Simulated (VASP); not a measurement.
# Br (I4/mmm) in VASP: notebook

Runs on Br. Level: PBE+D3(BJ). Tasks: single point.

Program: VASP 6.6.1. These are calculated values, not measurements. Logs are shortened: lines on timing, memory, paths and dates and some standing lists are left out, and cuts for length are marked.

### 1 The cell of the first run

It takes space group I4/mmm (No. 139, tetragonal). Conventional cell: a = 2.701 Å, b = 2.701 Å, c = 7.106 Å, α = 90.00°, β = 90.00°, γ = 90.00°. Br (site symmetry 4/mmm) has 4 Br at 2.70 Å within 3.6 Å.

### 2 Single point, PBE+D3(BJ)

Input file INCAR:

```
SYSTEM = Br
PREC = Accurate
ENCUT = 520
EDIFF = 1E-6
ISMEAR = 0
SIGMA = 0.15
LREAL = .False.
LASPH = .True.
NELM = 80
ALGO = Normal
ISIF = 2
LWAVE = .False.
LCHARG = .False.
GGA = PE
IVDW = 12
NBANDS = 10
```

Input file KPOINTS:

```
Automatic mesh
0
Gamma
  22 22 22
  0 0 0
```

Input file POSCAR:

```
Br
1.0
   -1.3505500000      1.3505500000      3.5532137791
    1.3505500000     -1.3505500000      3.5532137791
    1.3505500000      1.3505500000     -3.5532137791
Br
1
Direct
    0.0000000000      0.0000000000      0.0000000000
```

Potentials or basis: VASP PAW PBE potentials, release 64 (Br).

Run with:

```console
$ cat potpaw_PBE.64/Br/POTCAR > POTCAR
$ mpirun -np 1 vasp_std > vasp.out
```

OUTCAR:

```text
SYSTEM = Br
   PREC = Accurate
   ENCUT = 520
   EDIFF = 1E-6
   ISMEAR = 0
   LREAL = .False.
   LASPH = .True.
   NELM = 80
   ISIF = 2
   GGA = PE
   IVDW = 12
 IVDW          = 12

 ion  position               nearest neighbor table
   1  0.000  0.000  0.000-

  LATTYP: Found a body centered tetragonal cell.
 ALAT       =     2.7011000000
 C/A-ratio  =     2.6309383430

  Lattice vectors:

 A1 = (  -1.3505500000,   1.3505500000,   3.5532137791)
 A2 = (   1.3505500000,  -1.3505500000,   3.5532137791)
 A3 = (   1.3505500000,   1.3505500000,  -3.5532137791)

Analysis of symmetry for initial positions (statically):
=====================================================================
 Subroutine PRICEL returns:
 Original cell was already a primitive cell.

 Routine SETGRP: Setting up the symmetry group for a
 body centered tetragonal supercell.

 Subroutine GETGRP returns: Found 16 space group operations
 (whereof 16 operations were pure point group operations)
 out of a pool of 16 trial point group operations.

The static configuration has the point symmetry D_4h.

Analysis of symmetry for dynamics (positions and initial velocities):
=====================================================================
 Subroutine PRICEL returns:
 Original cell was already a primitive cell.

 Routine SETGRP: Setting up the symmetry group for a
 body centered tetragonal supercell.

 Subroutine GETGRP returns: Found 16 space group operations
 (whereof 16 operations were pure point group operations)
 out of a pool of 16 trial point group operations.

The dynamic configuration has the point symmetry D_4h.

 Subroutine INISYM returns: Found 16 space group operations
 (whereof 16 operations are pure point group operations),
 and found     1 'primitive' translations

----------------------------------------------------------------------------------------

                                     Primitive cell

  volume of cell :      25.9240

  direct lattice vectors                    reciprocal lattice vectors
    -1.350550000  1.350550000  3.553213779     0.000000000  0.370219540  0.140717680
     1.350550000 -1.350550000  3.553213779     0.370219540  0.000000000  0.140717680
     1.350550000  1.350550000 -3.553213779     0.370219540  0.370219540  0.000000000

  length of vectors
     4.034017695  4.034017695  4.034017695     0.396060568  0.396060568  0.523569495

  position of ions in fractional coordinates (direct lattice)
[... 83 lines left out ...]
   ISIF   =      2    stress and relaxation
   ISYM   =      2    0-nonsym 1-usesym 2-fastsym
   POTIM  = 0.5000    time-step for ionic-motion
   TEBEG  =    0.0;   TEEND  =   0.0 temperature during run
   PSTRESS=    0.0 pullay stress
   NELECT =       7.0000    total number of electrons
   NUPDOWN=      -1.0000    fix difference up-down
   EMIN   =  10.00;   EMAX   =-10.00  energy-range for DOS
   EFERMI =   0.00;   METHOD = LEGACY
   ISMEAR =     0;   SIGMA  =   0.15  broadening in eV -4-tet -1-fermi 0-gaus
   EFERMI_NEDOS =   21; number of points for ismear=-14 and -15
   IALGO  =     38    algorithm
   IMIX   =      4    mixing-type and parameters
     AMIX     =   0.40;   BMIX     =  1.00
     AMIX_MAG =   1.60;   BMIX_MAG =  1.00
  volume/ion in A,a.u.               =      25.92       174.94
  Fermi-wavevector in a.u.,A,eV,Ry     =   1.058132  1.999580 15.233680  1.119644
  Thomas-Fermi vector in A             =   2.193430
   LORBIT       =      0    0 simple, 1 ext, 2 COOP (PROOUT), +10 PAW based schemes
   GGA     = PE    functional components
   LHFCALC =     F    Hartree Fock is set to
   AEXX    =    0.0000 exact exchange contribution
   IVDW    =    12    specifies the selected vdW correction
   LEPSILON=     F    determine dielectric tensor
   LRPA    =     F    only Hartree local field effects (RPA)
 non-spin polarized calculation
 Gauss-broadening in eV      SIGMA  =   0.15
  energy-cutoff  :      520.00
  volume of cell :       25.92
 maximum number of plane-waves:       715
 NGX is ok and might be reduce to    30

 number of electron       6.9999998 magnetization

 Free energy of the ion-electron system (eV)
  ---------------------------------------------------
  ext. energy  EPLUGINS =         0.00000000
  ---------------------------------------------------
  free energy    TOTEN  =        -1.32997099 eV

  energy without entropy =       -1.32518063  energy(sigma->0) =       -1.32757581

 E-fermi :   2.9740     XC(G=0):  -9.0991

 val. band max:        2.9736667939   @ k =  -0.2273  -0.2727   0.1818
 cond. band min:       2.9803634477   @ k =  -0.2727  -0.2727   0.1818
 fundamental gap:      0.0066966538
 Fermi energy:         2.9740087259

 k-point     1 :       0.0000    0.0000    0.0000
  band No.  band energies     occupation
      1     -14.5993      2.00000
      2      -0.3604      2.00000
      3       4.1113      0.00000
      4       4.1113      0.00000
      5       7.5673      0.00000
      6      12.3226      0.00000
      7      13.5568      0.00000
      8      19.3888      0.00000
      9      19.3888      0.00000
     10      19.8625      0.00000
[... 287 lines left out ...]
 k-point    24 :      -0.4545    0.0455   -0.0000
  band No.  band energies     occupation
      1     -12.4074      2.00000
      2      -4.1308      2.00000
      3       0.4282      2.00000
      4       5.0672      0.00000
      5       8.6054      0.00000
      6      14.4715      0.00000
      7      15.5596      0.00000
      8      17.4937      0.00000
      9      18.6593      0.00000
     10      21.3677      0.00000

 [... further k-points ...]

------------------------ aborting loop because EDIFF is reached ----------------------------------------

 Edisp (eV)   -0.27959

 E8    (eV) :    -0.1104

  FORCE on cell =-STRESS in cart. coord.  units (eV):
  Direction    XX          YY          ZZ          XY          YZ          ZX
  --------------------------------------------------------------------------------------
  -------------------------------------------------------------------------------------
  Total       1.83715     1.83715    -0.02643     0.00000     0.00000     0.00000
  in kB     113.54107   113.54107    -1.63319     0.00000     0.00000     0.00000
  external pressure =       75.15 kB  Pullay stress =        0.00 kB

 VOLUME and BASIS-vectors are now :
 -----------------------------------------------------------------------------
  energy-cutoff  :      520.00
  volume of cell :       25.92
      direct lattice vectors                 reciprocal lattice vectors
    -1.350550000  1.350550000  3.553213779     0.000000000  0.370219540  0.140717680
     1.350550000 -1.350550000  3.553213779     0.370219540  0.000000000  0.140717680
     1.350550000  1.350550000 -3.553213779     0.370219540  0.370219540  0.000000000

 POSITION                                       TOTAL-FORCE (eV/Angst)
 -----------------------------------------------------------------------------------
      0.00000      0.00000      0.00000         0.000000     -0.000000     -0.000000
 -----------------------------------------------------------------------------------
    total drift:                                0.000000     -0.000000     -0.000000

  FREE ENERGIE OF THE ION-ELECTRON SYSTEM (eV)
  ---------------------------------------------------
  free  energy   TOTEN  =        -1.6095649813 eV

  energy  without entropy=       -1.6047746267  energy(sigma->0) =       -1.60716980
```

stdout:

```text
POSCAR found type information on POSCAR Br
 POSCAR found :  1 types and       1 ions
 scaLAPACK will be used
 LDA part: xc-table for (Slater+PW92), standard interpolation
 POSCAR, INCAR and KPOINTS ok, starting setup
 FFT: planning ... GRIDC
 FFT: planning ... GRID_SOFT
 FFT: planning ... GRID
 WAVECAR not read
 entering main loop
```

Wall time 3.5 min (1 thread of Intel Xeon Platinum 8488C (Sapphire Rapids), shared host); peak memory 0.33 GiB.

Results:

```
Free energy                : -1.6096 eV
Pressure                   : 7.5 GPa
Band gap on the k mesh     : zero (an odd number of electrons rules out a gap without spin polarisation)
Dispersion energy per atom : -0.280 eV
```

Caveat: the stress differs along the axes, from -0 to 11 GPa; an odd number of electrons without spin polarisation forces a metal; a magnetic or distorted state may lie lower.

### 3 Single point, PBE+D3(BJ)

Input file INCAR:

```
PREC     = Accurate       # precision mode
ENCUT    = 520            # plane-wave cutoff, eV
EDIFF    = 1E-6           # SCF threshold, eV
ISMEAR   = 0              # smearing method
SIGMA    = 0.15           # smearing width, eV
LREAL    = False          # projectors in reciprocal space
LASPH    = True           # aspherical terms in the spheres
NELM     = 80             # most SCF steps
ALGO     = Normal         # electronic algorithm
ISIF     = 2              # what is computed and relaxed
LWAVE    = False          # write WAVECAR
LCHARG   = False          # write CHGCAR
GGA      = PE             # functional
IVDW     = 12             # dispersion correction
NBANDS   = 10             # bands
```

Input file KPOINTS:

```
regular mesh
0
Gamma
  22 22 22
```

Input file POSCAR:

```
Br
1.0
   -1.4216501623      1.4216501623      3.2121000000
    1.4216501623     -1.4216501623      3.2121000000
    1.4216501623      1.4216501623     -3.2121000000
Br
1
Direct
    0.0000000000      0.0000000000      0.0000000000
```

Potentials or basis: VASP PAW PBE potentials, release 64 (Br).

Run with:

```console
$ cat potpaw_PBE.64/Br/POTCAR > POTCAR
$ mpirun -np 1 vasp_std > vasp.out
```

It took 2.4 min on 1 thread of Intel Xeon Platinum 8488C (Sapphire Rapids), shared host; peak memory 0.33 GiB.

The run converged. Its results:

* Free energy: -1.6744 eV
* Pressure: 1.0 GPa
* Band gap on the k mesh: zero (an odd number of electrons rules out a gap without spin polarisation)
* Dispersion energy per atom: -0.284 eV

Stress tensor (GPa, compression positive):
```
-0.01  0.00  0.00
 0.00 -0.01  0.00
 0.00  0.00  3.09
```

Levels at points of the mesh, in eV from the Fermi level:
```
           k point  band 1  band 2  band 3  band 4  band 5  band 6  band 7  band 8
(0.00, 0.00, 0.00)  -16.47   -1.61    1.04    1.04    6.25   10.03   10.76   15.38
(0.50, 0.00, 0.00)  -14.66   -5.97   -1.84    1.84    6.35   11.98   14.24   14.94
(0.50, 0.50, 0.00)  -13.14   -4.70   -4.10   -0.72    5.32    7.81   13.91   14.73
(0.50, 0.50, 0.50)  -15.94   -5.01    0.66    0.66    8.99    9.03   14.01   20.01
```

Caveat: an odd number of electrons without spin polarisation forces a metal; a magnetic or distorted state may lie lower.

[end of part 1 of 2]
